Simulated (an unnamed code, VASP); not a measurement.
## One calculation of Mg, two programs

```
CELL_PARAMETERS angstrom
0.00000 2.59486 2.59485
1.70518 0.00000 2.59485
1.70518 2.59486 0.00000
ATOMIC_POSITIONS crystal
Mg 0.00000 0.00000 0.00000
```

Alike in both runs: functional PBE; k mesh 22 × 22 × 22; occupations gaussian, width 0.1 eV; no spin polarisation.

The unnamed code relaxed the structure, and its values are those at the end. VASP's run is a single point on that final structure, the one shown.

```csv
,VASP,unnamed code
version,VASP 6.6.1,unnamed code
potentials or method,"VASP PAW PBE potentials, release 64 (Mg)","scalar-relativistic, plane waves, PAW"
plane-wave cutoff (eV),520,420
valence electrons in the cell,2,10
```

```csv
,VASP,unnamed code,unnamed code less VASP
gap on the k mesh at the Fermi level (eV),none,none,-
pressure (GPa),-0.1,0.0,+0.12
```

A gap of «none» marks a metal or a gap that the smearing closes. With one functional, cell and mesh, what is left measures potentials, basis and numerics. VASP's potentials hold 2 valence electrons a cell and the unnamed code's 10, so a difference there can come from the potentials and not from the codes.
